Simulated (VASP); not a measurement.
Ge3P5:

```
Ge P
1.0
     5.52856    0.00000    0.00000
     0.00000    5.52856    0.00000
     0.00000    0.00000    5.52856
Ge P
3 5
Direct
  0.50000 0.00000 0.00000
  0.00000 0.50000 0.00000
  0.00000 0.00000 0.50000
  0.00000 0.50000 0.50000
  0.50000 0.00000 0.50000
  0.50000 0.50000 0.00000
  0.50000 0.50000 0.50000
  0.00000 0.00000 0.00000
```

The cell was generated, and may not be a known phase.

- Program: VASP 6.6.1
- Task: relaxation of cell and atoms
- Functional: PBE
- Potentials or basis: VASP PAW PBE potentials, release 64 (Ge_d, P)
- Cutoff: 500 eV
- k mesh: 3 × 3 × 3
- Occupations: gaussian, width 0.2 eV
- Spin: no spin polarisation

At the start: pressure -12.2 GPa; volume 21.12 Å³/atom.

Q: Where does the relaxation end?

A: Over 3 steps the energy falls by 189.5 meV/atom and the volume is 17.03 Å³/atom (-19.4 %); space group Pm-3m (No. 221, to 0.1 Å) before and after.

The path:
```tsv
step	energy change (eV)	largest force (eV/Å)	pressure (GPa)	volume (Å³)
1	0.0000	0.0000	-12.19	168.98
2	-1.4863	0.0000	2.69	132.66
3	-1.5161	0.0000	0.05	136.26
```

Final structure:
```
Ge P
1.0
     5.14581    0.00000    0.00000
     0.00000    5.14581    0.00000
     0.00000    0.00000    5.14581
Ge P
3 5
Cartesian
  2.5729 0.0000 0.0000
  0.0000 2.5729 0.0000
  0.0000 0.0000 2.5729
  0.0000 2.5729 2.5729
  2.5729 0.0000 2.5729
  2.5729 2.5729 0.0000
  2.5729 2.5729 2.5729
  0.0000 0.0000 0.0000
```

Caveat: the k points lie up to 0.41 Å⁻¹ apart in the final cell, too coarse for converged energies and pressures of a metal; the volume moved by over 15 % at a fixed basis, so the end points are rough; an odd number of electrons without spin polarisation forces a metal; a magnetic or distorted state may lie lower.

The PBE cell relaxation behind this (8 atoms in its input) took 1.7 min (wall time) on one MPI rank of Intel Xeon 8481C. The command was `mpirun -np 1 vasp_std > vasp.out`. The host was shared with other jobs.
